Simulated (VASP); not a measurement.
Here is a VASP 6.6.1 calculation.

File INCAR:

```
ALGO = Normal
EDIFF = 1E-6
ENCUT = 520
GGA = PE
ISIF = 2
ISMEAR = 0
ISPIN = 2
LASPH = T
LCHARG = F
LMAXMIX = 6
LORBIT = 11
LREAL = F
LWAVE = F
MAGMOM = 0.34 0.34 0
NBANDS = 31
NELM = 150
PREC = Accurate
SIGMA = 0.05
```

KPOINTS

```
k-points
0
Gamma
  10 10 10
```

The input POSCAR:

```
Pa2Ge
1.0
    0.0000000000      3.3767212343      3.3767212343
    3.3767212343      0.0000000000      3.3767212343
    3.3767212343      3.3767212343      0.0000000000
Pa Ge
2 1
Direct
    0.2500000000      0.2500000000      0.2500000000
    0.7500000000      0.7500000000      0.7500000000
    0.0000000000      0.0000000000      0.0000000000
```

Potentials or basis: VASP PAW PBE potentials, release 64 (Pa, Ge_d).

Command:

```sh
$ cat potpaw_PBE.64/Pa/POTCAR potpaw_PBE.64/Ge_d/POTCAR > POTCAR
$ mpirun -np 1 vasp_std > vasp.out
```

Q: Estimate the net moment.

A: 0.20 μB per cell.

Q: Predict the pressure.

A: 0.3 GPa.

Q: Predict the site moments.

A: Pa +0.08; Ge -0.00 μB.

Caveat: a moment this small can come from the mesh or the smearing.

The PBE single point behind this (3 atoms in its input) took 5.8 min of wall time on one MPI rank of Intel Xeon Platinum 8259CL (Skylake/Cascade Lake). The host was shared with other jobs, which can slow a run.
